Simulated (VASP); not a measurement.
Here is a VASP 6.6.1 calculation.

File INCAR:

```
SYSTEM = TiO2
PREC     = Accurate       ! precision mode
ENCUT    = 600            ! plane-wave cutoff, eV
EDIFF    = 1E-6           ! SCF threshold, eV
ISMEAR   = 0              ! smearing method
SIGMA    = 0.02           ! smearing width, eV
LREAL    = .False.        ! projectors in reciprocal space
LASPH    = .True.         ! aspherical terms in the spheres
NELM     = 120            ! most SCF steps
ALGO     = Normal         ! electronic algorithm
ISIF     = 2              ! what is computed and relaxed
LWAVE    = .False.        ! write WAVECAR
LCHARG   = .False.        ! write CHGCAR
GGA      = PE             ! functional
NBANDS   = 33             ! bands
GGA_COMPAT= .False.
```

Contents of KPOINTS:

```
Automatic mesh
0
Gamma
  6 6 10
  0 0 0
```

POSCAR

```
TiO2
1.0
    4.6000000000      0.0000000000      0.0000000000
    0.0000000000      4.6000000000      0.0000000000
    0.0000000000      0.0000000000      2.9400000000
Ti O
2 4
Direct
    0.0000000000      0.0000000000      0.0000000000
    0.5000000000      0.5000000000      0.5000000000
    0.3050000000      0.3050000000      0.0000000000
    0.6950000000      0.6950000000      0.0000000000
    0.1950000000      0.8050000000      0.5000000000
    0.8050000000      0.1950000000      0.5000000000
```

Potentials or basis: VASP PAW PBE potentials, release 64 (Ti_sv, O).

Command:

```bash
$ cat potpaw_PBE.64/Ti_sv/POTCAR potpaw_PBE.64/O/POTCAR > POTCAR
$ mpirun -np 1 vasp_std > vasp.out
```

Estimate the band gap on the k mesh.

1.89 eV.

Estimate the largest force.

0.153 eV/Å.

Predict the pressure.

6.8 GPa.

Forces on the atoms (eV/Å):
```
Ti   0.000  0.000  0.000
Ti   0.000  0.000  0.000
O   -0.108 -0.108  0.000
O    0.108  0.108  0.000
O    0.108 -0.108  0.000
O   -0.108  0.108  0.000
```

Caveat: the cell stands under pressure. A k mesh can miss the band edges.

Time and hardware: the PBE single point behind this (6 atoms in its input) took 3.4 min (wall time) on one MPI rank of Intel Xeon 8481C. The host was shared with other jobs, which can slow a run.
